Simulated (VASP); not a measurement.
# N in VASP: further runs

The runs below take N through electric field gradients, with PBE.

Everything below comes from runs of VASP 6.6.1. Logs are shortened: lines on timing, memory, paths and dates and some standing lists are left out, and cuts for length are marked.

## Step 1: The cell of the first run

It takes space group Fd-3m (No. 227, cubic). The conventional cell has a = 4.184 Å, b = 4.184 Å, c = 4.184 Å, α = 90.00°, β = 90.00°, γ = 90.00°. Within 2.4 Å of N (site symmetry -43m) lie 4 N at 1.81 Å.

## Step 2: Electric field gradients, PBE

Input file INCAR:

```
SYSTEM = N
  PREC = Accurate
  ENCUT = 520
  EDIFF = 1E-8
  ISMEAR = -1
  SIGMA = 0.08
  LREAL = .FALSE.
  LASPH = .TRUE.
  NELM = 80
  ALGO = Normal
  ISIF = 2
  LWAVE = .FALSE.
  LCHARG = .FALSE.
  GGA = PE
  LEFG = .TRUE.
  NBANDS = 12
```

Input file KPOINTS:

```
regular mesh
0
G
  10 10 10
  0 0 0
```

Input file POSCAR:

```
N
1.0
    0.0000000000      2.0920680405      2.0920680405
    2.0920680405      0.0000000000      2.0920680405
    2.0920680405      2.0920680405      0.0000000000
N
2
Direct
    0.0000000000      0.0000000000      0.0000000000
    0.2500000000      0.2500000000      0.2500000000
```

Potentials or basis: VASP PAW PBE potentials, release 64 (N).

Started as:

```
> cat potpaw_PBE.64/N/POTCAR > POTCAR
> mpirun -np 1 vasp_std > vasp.out
```

OUTCAR:

```text
SYSTEM = N
   PREC = Accurate
   ENCUT = 520
   EDIFF = 1E-8
   ISMEAR = -1
   LREAL = .FALSE.
   LASPH = .TRUE.
   NELM = 80
   ISIF = 2
   GGA = PE

 ion  position               nearest neighbor table
   1  0.000  0.000  0.000-
   2  0.250  0.250  0.250-

  LATTYP: Found a face centered cubic cell.
 ALAT       =     4.1841360810

  Lattice vectors:

 A1 = (   0.0000000000,   2.0920680405,   2.0920680405)
 A2 = (   2.0920680405,   0.0000000000,   2.0920680405)
 A3 = (   2.0920680405,   2.0920680405,   0.0000000000)

Analysis of symmetry for initial positions (statically):
=====================================================================
 Subroutine PRICEL returns:
 Original cell was already a primitive cell.

 Routine SETGRP: Setting up the symmetry group for a
 face centered cubic supercell.

 Subroutine GETGRP returns: Found 48 space group operations
 (whereof 24 operations were pure point group operations)
 out of a pool of 48 trial point group operations.

The static configuration has the point symmetry T_d .
 The point group associated with its full space group is O_h .

Analysis of symmetry for dynamics (positions and initial velocities):
=====================================================================
 Subroutine PRICEL returns:
 Original cell was already a primitive cell.

 Routine SETGRP: Setting up the symmetry group for a
 face centered cubic supercell.

 Subroutine GETGRP returns: Found 48 space group operations
 (whereof 24 operations were pure point group operations)
 out of a pool of 48 trial point group operations.

The dynamic configuration has the point symmetry T_d .
 The point group associated with its full space group is O_h .

 Subroutine INISYM returns: Found 48 space group operations
 (whereof 24 operations are pure point group operations),
 and found     1 'primitive' translations

----------------------------------------------------------------------------------------

                                     Primitive cell

  volume of cell :      18.3129

  direct lattice vectors                    reciprocal lattice vectors
     0.000000000  2.092068041  2.092068041    -0.238997963  0.238997963  0.238997963
     2.092068041  0.000000000  2.092068041     0.238997963 -0.238997963  0.238997963
     2.092068041  2.092068041  0.000000000     0.238997963  0.238997963 -0.238997963

  length of vectors
     2.958630996  2.958630996  2.958630996     0.413956615  0.413956615  0.413956615

  position of ions in fractional coordinates (direct lattice)
     0.000000000  0.000000000  0.000000000
     0.250000000  0.250000000  0.250000000

  ion indices of the primitive-cell ions
   primitive index   ion index
                 1           1
                 2           2

----------------------------------------------------------------------------------------

 KPOINTS: regular mesh

Automatic generation of k-mesh.
 Grid dimensions read from file:
 generate k-points for:   10   10   10

 Generating k-lattice:

  Cartesian coordinates                     Fractional coordinates (reciprocal lattice)
    -0.023899796  0.023899796  0.023899796     0.100000000  0.000000000  0.000000000
     0.023899796 -0.023899796  0.023899796     0.000000000  0.100000000  0.000000000
     0.023899796  0.023899796 -0.023899796     0.000000000  0.000000000  0.100000000

  Length of vectors
     0.041395661  0.041395661  0.041395661

  Shift w.r.t. Gamma in fractional coordinates (k-lattice)
     0.000000000  0.000000000  0.000000000

 Subroutine IBZKPT returns following result:
 ===========================================

 Found     47 irreducible k-points:

 Following reciprocal coordinates:
            Coordinates               Weight
  0.000000  0.000000  0.000000      1.000000
  0.100000  0.000000  0.000000      8.000000
  0.200000  0.000000  0.000000      8.000000
  0.300000  0.000000  0.000000      8.000000
  0.400000  0.000000  0.000000      8.000000
  0.500000  0.000000  0.000000      4.000000
[... 16 lines left out ...]
  0.300000  0.300000  0.000000      6.000000
  0.400000  0.300000  0.000000     24.000000
 [... further k-points ...]
   k-points           NKPTS =     47   k-points in BZ     NKDIM =     47   number of bands    NBANDS=     12
   number of dos      NEDOS =    301   number of ions     NIONS =      2
   total plane-waves  NPLWV =  13824
   dimension x,y,z NGX =    24 NGY =   24 NGZ =   24
   dimension x,y,z NGXF=    48 NGYF=   48 NGZF=   48
   ions per type =               2
   NGX,Y,Z   is equivalent  to a cutoff of  13.49, 13.49, 13.49 a.u.
   NGXF,Y,Z  is equivalent  to a cutoff of  26.97, 26.97, 26.97 a.u.
 SYSTEM =  N
   PREC   = accura    normal or accurate (medium, high low for compatibility)
   ISTART =      0    job   : 0-new  1-cont  2-samecut
   ICHARG =      2    charge: 1-file 2-atom 10-const
   ISPIN  =      1    spin polarized calculation?
   LNONCOLLINEAR =      F non collinear calculations
   LSORBIT =      F    spin-orbit coupling
   LASPH  =      T    aspherical Exc in radial PAW
   ENCUT  =  520.0 eV  38.22 Ry    6.18 a.u.   5.50  5.50  5.50*2*pi/ulx,y,z
   NELM   =     80;   NELMIN=  2; NELMDL= -5     # of ELM steps
   EDIFF  = 0.1E-07   stopping-criterion for ELM
   LREAL  =      F    real-space projection
   EDIFFG = 0.1E-06   stopping-criterion for IOM
   NSW    =      0    number of steps for IOM
   IBRION =     -1    ionic relax: 0-MD 1-quasi-New 2-CG
   NFREE  =      0    steps in history (QN), initial steepest desc. (CG)
   ISIF   =      2    stress and relaxation
   ISYM   =      2    0-nonsym 1-usesym 2-fastsym
   POTIM  = 0.5000    time-step for ionic-motion
   TEBEG  =    0.0;   TEEND  =   0.0 temperature during run
   PSTRESS=    0.0 pullay stress
   NELECT =      10.0000    total number of electrons
   NUPDOWN=      -1.0000    fix difference up-down
   EMIN   =  10.00;   EMAX   =-10.00  energy-range for DOS
   EFERMI =   0.00;   METHOD = LEGACY
   ISMEAR =    -1;   SIGMA  =   0.08  broadening in eV -4-tet -1-fermi 0-gaus
   EFERMI_NEDOS =   21; number of points for ismear=-14 and -15
   IALGO  =     38    algorithm
   IMIX   =      4    mixing-type and parameters
     AMIX     =   0.40;   BMIX     =  1.00
     AMIX_MAG =   1.60;   BMIX_MAG =  1.00
  volume/ion in A,a.u.               =       9.16        61.79
  Fermi-wavevector in a.u.,A,eV,Ry     =   1.338101  2.528645 24.361441  1.790515
  Thomas-Fermi vector in A             =   2.466598
   LORBIT       =      0    0 simple, 1 ext, 2 COOP (PROOUT), +10 PAW based schemes
   GGA     = PE    functional components
   LHFCALC =     F    Hartree Fock is set to
   AEXX    =    0.0000 exact exchange contribution
   IVDW    =     0    specifies the selected vdW correction
   LEPSILON=     F    determine dielectric tensor
   LRPA    =     F    only Hartree local field effects (RPA)
 non-spin polarized calculation
  energy-cutoff  :      520.00
  volume of cell :       18.31
 maximum number of plane-waves:       531
 NGX is ok and might be reduce to    24
   NGX = 11   NGY = 11   NGZ = 11

 number of electron      10.0000001 magnetization

 Free energy of the ion-electron system (eV)
  ---------------------------------------------------
  ext. energy  EPLUGINS =         0.00000000
  ---------------------------------------------------
  free energy    TOTEN  =       -10.40440298 eV

  energy without entropy =      -10.38033762  energy(sigma->0) =      -10.39237030

 E-fermi :   4.2939     XC(G=0): -10.9804

 val. band max:        4.2574779478   @ k =   0.5000   0.4000   0.0000
 cond. band min:       4.3325425977   @ k =   0.3000   0.2000   0.0000
 fundamental gap:      0.0750646499
 Fermi energy:         4.2938999217

 k-point     1 :       0.0000    0.0000    0.0000
  band No.  band energies     occupation
      1     -16.1441      2.00000
      2      -1.6998      2.00000
      3       0.7540      2.00000
      4       0.7540      2.00000
      5       0.7540      2.00000
      6       4.8653      0.00158
      7       4.8653      0.00158
      8       4.8653      0.00158
      9      15.2085      0.00000
     10      26.5781      0.00000
     11      26.5782      0.00000
     12      26.8491      0.00000
[... 331 lines left out ...]
 k-point    24 :       0.4000    0.3000    0.0000
  band No.  band energies     occupation
      1     -13.3910      2.00000
      2      -8.1103      2.00000
      3      -2.1541      2.00000
      4      -1.8192      2.00000
      5       3.7519      1.99772
      6       4.2372      1.34037
      7       8.3272      0.00000
      8       8.3853      0.00000
      9      17.3239      0.00000
     10      17.7951      0.00000
     11      27.6530      0.00000
     12      28.5008      0.00000

 [... further k-points ...]

------------------------ aborting loop because EDIFF is reached ----------------------------------------

  FORCE on cell =-STRESS in cart. coord.  units (eV):
  Direction    XX          YY          ZZ          XY          YZ          ZX
  --------------------------------------------------------------------------------------
  -------------------------------------------------------------------------------------
  Total        0.0650253      0.0650253      0.0650253      0.0000000      0.0000000     -0.0000000
  in kB        5.6889949      5.6889949      5.6889949      0.0000000      0.0000000     -0.0000000
  external PRESSURE =       5.6889949 kB  Pullay stress =       0.0000000 kB

 VOLUME and BASIS-vectors are now :
 -----------------------------------------------------------------------------
  energy-cutoff  :      520.00
  volume of cell :       18.31
      direct lattice vectors                 reciprocal lattice vectors
     0.000000000  2.092068041  2.092068041    -0.238997963  0.238997963  0.238997963
     2.092068041  0.000000000  2.092068041     0.238997963 -0.238997963  0.238997963
     2.092068041  2.092068041  0.000000000     0.238997963  0.238997963 -0.238997963

 POSITION                                       TOTAL-FORCE (eV/Angst)
 -----------------------------------------------------------------------------------
      0.00000      0.00000      0.00000         0.000000      0.000000     -0.000000
      1.04603      1.04603      1.04603        -0.000000     -0.000000      0.000000
 -----------------------------------------------------------------------------------
    total drift:                               -0.000000      0.000000      0.000000

  FREE ENERGIE OF THE ION-ELECTRON SYSTEM (eV)
  ---------------------------------------------------
  free  energy   TOTEN  =       -10.4044029758 eV

  energy  without entropy=      -10.3803376225  energy(sigma->0) =      -10.39237030

 Electric field gradients (V/A^2)
---------------------------------------------------------------------
 ion       V_xx      V_yy      V_zz      V_xy      V_xz      V_yz
---------------------------------------------------------------------
   1       0.000    -0.000    -0.000    -0.000    -0.000    -0.000
   2       0.000    -0.000    -0.000    -0.000    -0.000    -0.000
---------------------------------------------------------------------

 Electric field gradients after diagonalization (V/A^2)
 (convention: |V_zz| > |V_xx| > |V_yy|)
----------------------------------------------------------------------
 ion       V_xx      V_yy      V_zz     asymmetry (V_yy - V_xx)/ V_zz
----------------------------------------------------------------------
   1       0.000     0.000    -0.001       0.000
   2       0.000     0.000    -0.001       0.000
----------------------------------------------------------------------

           NMR quadrupolar parameters

 Cq : quadrupolar parameter    Cq=e*Q*V_zz/h
 eta: asymmetry parameters     (V_yy - V_xx)/ V_zz
 Q  : nuclear electric quadrupole moment in mb (millibarn)
----------------------------------------------------------------------
 ion       Cq(MHz)       eta       Q (mb)
----------------------------------------------------------------------
   1      -0.000       0.000       1.000
   2      -0.000       0.000       1.000
----------------------------------------------------------------------
```

Wall time 23 s (1 thread of Intel Xeon 8259CL, shared host); peak memory 0.13 GiB.

What came out:

```yaml
Free_energy: -10.4044 eV
Pressure: 0.6 GPa
Band_gap_on_the_k_mesh: zero (bands 5 and 6 overlap by 1.54 eV)
Largest_electric_field_gradient_by_atom: zero within the noise of the run
```

## Step 3: Electric field gradients, PBE

Input file INCAR:

```
PREC     = Accurate       # precision mode
ENCUT    = 520            # plane-wave cutoff, eV
EDIFF    = 1E-8           # SCF threshold, eV
ISMEAR   = -1             # smearing method
SIGMA    = 0.08           # smearing width, eV
LREAL    = F              # projectors in reciprocal space
LASPH    = T              # aspherical terms in the spheres
NELM     = 100            # most SCF steps
ALGO     = Normal         # electronic algorithm
ISIF     = 2              # what is computed and relaxed
LWAVE    = F              # write WAVECAR
LCHARG   = F              # write CHGCAR
GGA      = PE             # functional
LEFG     = T            
NBANDS   = 12             # bands
```

Input file KPOINTS:

```
regular mesh
0
Gamma
  18 18 18
```

POSCAR is that of step 2.

Potentials or basis: VASP PAW PBE potentials, release 64 (N).

Started as:

```
> cat potpaw_PBE.64/N/POTCAR > POTCAR
> mpirun -np 1 vasp_std > vasp.out
```

OUTCAR:

```text
PREC = Accurate
   ENCUT = 520
   EDIFF = 1E-8
   ISMEAR = -1
   LREAL = F
   LASPH = T
   NELM = 100
   ISIF = 2
   GGA = PE

 ion  position               nearest neighbor table
   1  0.000  0.000  0.000-
   2  0.250  0.250  0.250-

  LATTYP: Found a face centered cubic cell.
 ALAT       =     4.1841360810

  Lattice vectors:

 A1 = (   0.0000000000,   2.0920680405,   2.0920680405)
 A2 = (   2.0920680405,   0.0000000000,   2.0920680405)
 A3 = (   2.0920680405,   2.0920680405,   0.0000000000)

Analysis of symmetry for initial positions (statically):
[... 572 lines left out ...]
  free  energy   TOTEN  =       -10.4105976331 eV

  energy  without entropy=      -10.3919598456  energy(sigma->0) =      -10.40127874

 Electric field gradients (V/A^2)
---------------------------------------------------------------------
 ion       V_xx      V_yy      V_zz      V_xy      V_xz      V_yz
---------------------------------------------------------------------
   1       0.000    -0.000     0.000    -0.000    -0.000    -0.000
   2       0.000    -0.000     0.000    -0.000    -0.000    -0.000
---------------------------------------------------------------------

 Electric field gradients after diagonalization (V/A^2)
 (convention: |V_zz| > |V_xx| > |V_yy|)
----------------------------------------------------------------------
 ion       V_xx      V_yy      V_zz     asymmetry (V_yy - V_xx)/ V_zz
----------------------------------------------------------------------
   1       0.000     0.000    -0.001       0.000
   2       0.000     0.000    -0.001       0.000
----------------------------------------------------------------------

           NMR quadrupolar parameters

 Cq : quadrupolar parameter    Cq=e*Q*V_zz/h
 eta: asymmetry parameters     (V_yy - V_xx)/ V_zz
 Q  : nuclear electric quadrupole moment in mb (millibarn)
----------------------------------------------------------------------
 ion       Cq(MHz)       eta       Q (mb)
----------------------------------------------------------------------
   1      -0.000       0.000       1.000
   2      -0.000       0.000       1.000
----------------------------------------------------------------------
```

OSZICAR:

```text
N       E                     dE             d eps       ncg     rms          rms(c)
DAV:   1     0.208228455885E+02    0.20823E+02   -0.53988E+03  4760   0.789E+02
DAV:   2    -0.956417935980E+01   -0.30387E+02   -0.28999E+02  6096   0.165E+02
DAV:   3    -0.104315917571E+02   -0.86741E+00   -0.85895E+00  5296   0.239E+01
DAV:   4    -0.104336591720E+02   -0.20674E-02   -0.20673E-02  4996   0.141E+00
DAV:   5    -0.104336637988E+02   -0.46267E-05   -0.46260E-05  5340   0.637E-02    0.264E+00
DAV:   6    -0.104164482372E+02    0.17216E-01   -0.83058E-03  4952   0.732E-01    0.159E+00
DAV:   7    -0.104105237963E+02    0.59244E-02   -0.10653E-02  5056   0.820E-01    0.169E-01
DAV:   8    -0.104105673086E+02   -0.43512E-04   -0.43842E-04  4828   0.189E-01    0.238E-02
DAV:   9    -0.104105930700E+02   -0.25761E-04   -0.16861E-05  4956   0.379E-02    0.993E-03
DAV:  10    -0.104105973914E+02   -0.43214E-05   -0.64588E-06  4820   0.191E-02    0.172E-03
DAV:  11    -0.104105975649E+02   -0.17355E-06   -0.12712E-07  5204   0.328E-03    0.665E-04
DAV:  12    -0.104105976247E+02   -0.59811E-07   -0.16288E-08  4876   0.116E-03    0.743E-05
DAV:  13    -0.104105976356E+02   -0.10854E-07   -0.44479E-10  2440   0.184E-04    0.241E-05
DAV:  14    -0.104105976331E+02    0.24838E-08   -0.36405E-11  2400   0.689E-05
   1 F= -.10410598E+02 E0= -.10401279E+02  d E =-.186378E-01
```

stdout:

```text
POSCAR found type information on POSCAR N
 POSCAR found :  1 types and       2 ions
 scaLAPACK will be used
 LDA part: xc-table for (Slater+PW92), standard interpolation
 POSCAR, INCAR and KPOINTS ok, starting setup
 FFT: planning ... GRIDC
 FFT: planning ... GRID_SOFT
 FFT: planning ... GRID
 WAVECAR not read
 entering main loop
ion   1

ion   2
```

Wall time 53 s (1 thread of Intel Xeon 8259CL, shared host); peak memory 0.15 GiB.

Results:

```
Free energy                             : -10.4106 eV
Pressure                                : 0.4 GPa
Band gap on the k mesh                  : zero (bands 5 and 6 overlap by 1.68 eV)
Largest electric field gradient by atom : zero within the noise of the run
```

Levels at points of the mesh, in eV from the Fermi level:
| k point | band 1 | band 2 | band 3 | band 4 | band 5 | band 6 | band 7 | band 8 | band 9 | band 10 |
| --- | --- | --- | --- | --- | --- | --- | --- | --- | --- | --- |
| (0.00, 0.00, 0.00) | -20.48 | -6.04 | -3.58 | -3.58 | -3.58 | 0.53 | 0.53 | 0.53 | 10.87 | 22.24 |
| (0.50, 0.00, 0.00) | -17.70 | -13.23 | -5.00 | -5.00 | -3.36 | 2.27 | 2.27 | 4.66 | 13.64 | 15.89 |
| (0.50, 0.50, 0.00) | -15.30 | -15.30 | -6.66 | -6.66 | -0.64 | -0.64 | 4.84 | 4.84 | 13.07 | 13.07 |

[end of part 1 of 2]
